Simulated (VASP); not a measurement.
# ZnS (P6_3mc) in VASP: notebook, part 2 of 2

VASP 6.6.1. The steps go on from the part before.

## 4. Single point, revPBE

This run uses another cell than the first one, of 19.99 Å³/atom.

Contents of INCAR:

```
SYSTEM = ZnS
PREC = Accurate ; ENCUT = 500
EDIFF = 1E-6 ; ISMEAR = 0
SIGMA = 0.05 ; LREAL = .False.
LASPH = .True. ; NELM = 120
ALGO = Normal ; ISIF = 2
LWAVE = .False. ; LCHARG = .False.
GGA = RE ; NBANDS = 26
GGA_COMPAT = .False.
```

Contents of KPOINTS:

```
Automatic mesh
0
Gamma
  12 12 4
  0 0 0
```

Contents of POSCAR:

```
ZnS
1.0
    3.8262655239      0.0000000000      0.0000000000
   -1.9131327619      3.3136431454      0.0000000000
    0.0000000000      0.0000000000      6.3053333047
Zn S
2 2
Direct
    0.3333333333      0.6666666667      0.0052197899
    0.6666666667      0.3333333333      0.5052197899
    0.3333333333      0.6666666667      0.3797802101
    0.6666666667      0.3333333333      0.8797802101
```

Potentials or basis: VASP PAW PBE potentials, release 64 (Zn, S).

The run is started by

```sh
$ cat potpaw_PBE.64/Zn/POTCAR potpaw_PBE.64/S/POTCAR > POTCAR
$ mpirun -np 1 vasp_std > vasp.out
```

OUTCAR:

```text
SYSTEM = ZnS
   PREC = Accurate
   ENCUT = 500
   EDIFF = 1E-6
   ISMEAR = 0
   LREAL = .False.
   LASPH = .True.
   NELM = 120
   ISIF = 2
   GGA = RE

 ion  position               nearest neighbor table
   1  0.333  0.667  0.005-   4 2.35   4 2.35   4 2.35   3 2.36
   2  0.667  0.333  0.505-   3 2.35   3 2.35   3 2.35   4 2.36
   3  0.333  0.667  0.380-   2 2.35   2 2.35   2 2.35   1 2.36
   4  0.667  0.333  0.880-   1 2.35   1 2.35   1 2.35   2 2.36

  LATTYP: Found a hexagonal cell.
 ALAT       =     3.8262655239
 C/A-ratio  =     1.6479079315

  Lattice vectors:

 A1 = (   3.8262655239,   0.0000000000,   0.0000000000)
 A2 = (  -1.9131327619,   3.3136431454,   0.0000000000)
 A3 = (   0.0000000000,   0.0000000000,   6.3053333047)

Analysis of symmetry for initial positions (statically):
=====================================================================
 Subroutine PRICEL returns:
 Original cell was already a primitive cell.

 Routine SETGRP: Setting up the symmetry group for a
 hexagonal supercell.

 Subroutine GETGRP returns: Found 12 space group operations
 (whereof  6 operations were pure point group operations)
 out of a pool of 24 trial point group operations.

The static configuration has the point symmetry C_3v.
 The point group associated with its full space group is C_6v.

Analysis of symmetry for dynamics (positions and initial velocities):
=====================================================================
 Subroutine PRICEL returns:
 Original cell was already a primitive cell.

 Routine SETGRP: Setting up the symmetry group for a
 hexagonal supercell.

 Subroutine GETGRP returns: Found 12 space group operations
 (whereof  6 operations were pure point group operations)
 out of a pool of 24 trial point group operations.
[... 121 lines left out ...]
   ISMEAR =     0;   SIGMA  =   0.05  broadening in eV -4-tet -1-fermi 0-gaus
   EFERMI_NEDOS =   21; number of points for ismear=-14 and -15
   IALGO  =     38    algorithm
   IMIX   =      4    mixing-type and parameters
     AMIX     =   0.40;   BMIX     =  1.00
     AMIX_MAG =   1.60;   BMIX_MAG =  1.00
  volume/ion in A,a.u.               =      19.99       134.87
  Fermi-wavevector in a.u.,A,eV,Ry     =   1.254814  2.371255 21.423166  1.574558
  Thomas-Fermi vector in A             =   2.388601
   LORBIT       =      0    0 simple, 1 ext, 2 COOP (PROOUT), +10 PAW based schemes
   GGA     = RE    functional components
   LHFCALC =     F    Hartree Fock is set to
   AEXX    =    0.0000 exact exchange contribution
   IVDW    =     0    specifies the selected vdW correction
   LEPSILON=     F    determine dielectric tensor
   LRPA    =     F    only Hartree local field effects (RPA)
 non-spin polarized calculation
 Gauss-broadening in eV      SIGMA  =   0.05
  energy-cutoff  :      500.00
  volume of cell :       79.94
 maximum number of plane-waves:      2047
 NGX is ok and might be reduce to    28

 number of electron      35.9999980 magnetization

 Free energy of the ion-electron system (eV)
  ---------------------------------------------------
  ext. energy  EPLUGINS =         0.00000000
  ---------------------------------------------------
  free energy    TOTEN  =       -12.53380558 eV

  energy without entropy =      -12.53380558  energy(sigma->0) =      -12.53380558

 E-fermi :   2.3376     XC(G=0):  -9.3986

 val. band max:        2.0928065103   @ k =   0.0000   0.0000   0.0000
 cond. band min:       4.3338471851   @ k =   0.0000   0.0000   0.0000
 fundamental gap:      2.2410406748
 Fermi energy:         2.3375658453

 k-point     1 :       0.0000    0.0000    0.0000
  band No.  band energies     occupation
      1     -10.9756      2.00000
      2     -10.0876      2.00000
      3      -4.1691      2.00000
      4      -4.1614      2.00000
      5      -4.1614      2.00000
      6      -4.0825      2.00000
[... 685 lines left out ...]
     25      10.9231      0.00000
     26      11.9600      0.00000

 [... further k-points ...]

------------------------ aborting loop because EDIFF is reached ----------------------------------------

  FORCE on cell =-STRESS in cart. coord.  units (eV):
  Direction    XX          YY          ZZ          XY          YZ          ZX
  --------------------------------------------------------------------------------------
  -------------------------------------------------------------------------------------
  Total        1.4434073      1.4434073      1.0992716      0.0000000     -0.0000000     -0.0000000
  in kB       28.9274786     28.9274786     22.0306199      0.0000000     -0.0000000     -0.0000000
  external PRESSURE =      26.6285257 kB  Pullay stress =       0.0000000 kB

 VOLUME and BASIS-vectors are now :
 -----------------------------------------------------------------------------
  energy-cutoff  :      500.00
  volume of cell :       79.94
      direct lattice vectors                 reciprocal lattice vectors
     3.826265524  0.000000000  0.000000000     0.261351439  0.150891324  0.000000000
    -1.913132762  3.313643145  0.000000000     0.000000000  0.301782647  0.000000000
     0.000000000  0.000000000  6.305333305     0.000000000  0.000000000  0.158595898

 POSITION                                       TOTAL-FORCE (eV/Angst)
 -----------------------------------------------------------------------------------
     -0.00000      2.20910      0.03291         0.000000      0.000000      0.034910
      1.91313      1.10455      3.18558         0.000000     -0.000000      0.034910
     -0.00000      2.20910      2.39464        -0.000000      0.000000     -0.034910
      1.91313      1.10455      5.54731        -0.000000     -0.000000     -0.034910
 -----------------------------------------------------------------------------------
    total drift:                               -0.000000     -0.000000      0.000239

  FREE ENERGIE OF THE ION-ELECTRON SYSTEM (eV)
  ---------------------------------------------------
  free  energy   TOTEN  =       -12.5338055776 eV

  energy  without entropy=      -12.5338055776  energy(sigma->0) =      -12.53380558
```

OSZICAR:

```text
N       E                     dE             d eps       ncg     rms          rms(c)
DAV:   1     0.241676873589E+03    0.24168E+03   -0.16689E+04  2964   0.161E+03
DAV:   2     0.109545487060E+02   -0.23072E+03   -0.22117E+03  3060   0.342E+02
DAV:   3    -0.127818938431E+02   -0.23736E+02   -0.23427E+02  3528   0.109E+02
DAV:   4    -0.133517644717E+02   -0.56987E+00   -0.56866E+00  3438   0.171E+01
DAV:   5    -0.133607286592E+02   -0.89642E-02   -0.89621E-02  3576   0.211E+00    0.101E+01
DAV:   6    -0.125344098310E+02    0.82632E+00   -0.15348E+00  4512   0.352E+01    0.777E+00
DAV:   7    -0.125352548669E+02   -0.84504E-03   -0.12400E+00  3134   0.635E+00    0.350E+00
DAV:   8    -0.125315654597E+02    0.36894E-02   -0.40733E-02  3630   0.201E+00    0.966E-01
DAV:   9    -0.125330491903E+02   -0.14837E-02   -0.10754E-02  3896   0.140E+00    0.242E-01
DAV:  10    -0.125333134090E+02   -0.26422E-03   -0.86578E-04  3430   0.412E-01    0.955E-02
DAV:  11    -0.125337949750E+02   -0.48157E-03   -0.91594E-04  3048   0.190E-01    0.806E-02
DAV:  12    -0.125337935887E+02    0.13862E-05   -0.34751E-05  3588   0.756E-02    0.103E-02
DAV:  13    -0.125338052702E+02   -0.11681E-04   -0.23520E-05  3048   0.308E-02    0.355E-03
DAV:  14    -0.125338055776E+02   -0.30737E-06   -0.16906E-06  2892   0.240E-02
   1 F= -.12533806E+02 E0= -.12533806E+02  d E =-.383752E-14
```

stdout:

```text
POSCAR found type information on POSCAR ZnS
 POSCAR found :  2 types and       4 ions
 scaLAPACK will be used
 -----------------------------------------------------------------------------
|                                                                             |
|                                                                             |
|     You enforced a specific xc type in the INCAR file but a different       |
|     I HOPE YOU KNOW WHAT YOU ARE DOING!                                     |
|                                                                             |
 -----------------------------------------------------------------------------

 LDA part: xc-table for (Slater+PW92), standard interpolation
 POSCAR, INCAR and KPOINTS ok, starting setup
 FFT: planning ... GRIDC
 FFT: planning ... GRID_SOFT
 FFT: planning ... GRID
 WAVECAR not read
 entering main loop
```

Run time: 87 s. Hardware: 1 thread of Intel Xeon (Emerald Rapids), shared host; peak memory 0.24 GiB.

Results:

| Item | Value |
| --- | --- |
| Free energy | -12.5338 eV |
| Pressure | 2.7 GPa |
| Largest force | 0.035 eV/Å |
| Band gap on the k mesh | 2.24 eV |

Forces in eV/Å, atoms in the order of the input:
```
Zn   0.000  0.000  0.035
Zn   0.000  0.000  0.035
S    0.000  0.000 -0.035
S    0.000  0.000 -0.035
```

Stress tensor (GPa, compression positive):
```
2.89 0.00 0.00
0.00 2.89 0.00
0.00 0.00 2.20
```

Caveat: the PAW data sets were made with another functional, which shifts forces and pressure a little.

## 5. Overview

| level | cell | smearing | gap on the mesh (eV) | pressure (GPa) | largest force (eV/Å) |
| --- | --- | --- | --- | --- | --- |
| PBE | a = 3.769, b = 3.769, c = 6.305 Å, angles 90.0, 90.0, 120.0°, 4 atoms | gaussian 0.05 eV | 2.21 | 3.2 | 0.15 |
| PBE+D4 | a = 3.807, b = 3.807, c = 6.305 Å, angles 90.0, 90.0, 120.0°, 4 atoms | tetrahedron | 2.15 | -1.1 | 0.07 |
| revPBE | a = 3.826, b = 3.826, c = 6.305 Å, angles 90.0, 90.0, 120.0°, 4 atoms | gaussian 0.05 eV | 2.24 | 2.7 | 0.03 |

Alike in all rows: task single point; potentials or basis VASP PAW PBE potentials, release 64 (Zn, S); no spin polarisation; k mesh 12 × 12 × 4; cutoff (eV) 500.

Caveats: the cell stands under pressure (at least some runs); the PAW data sets were made with another functional, which shifts forces and pressure a little (at least some runs).

Total energies depend on the potentials used, so only differences within one code and one set of settings carry meaning.
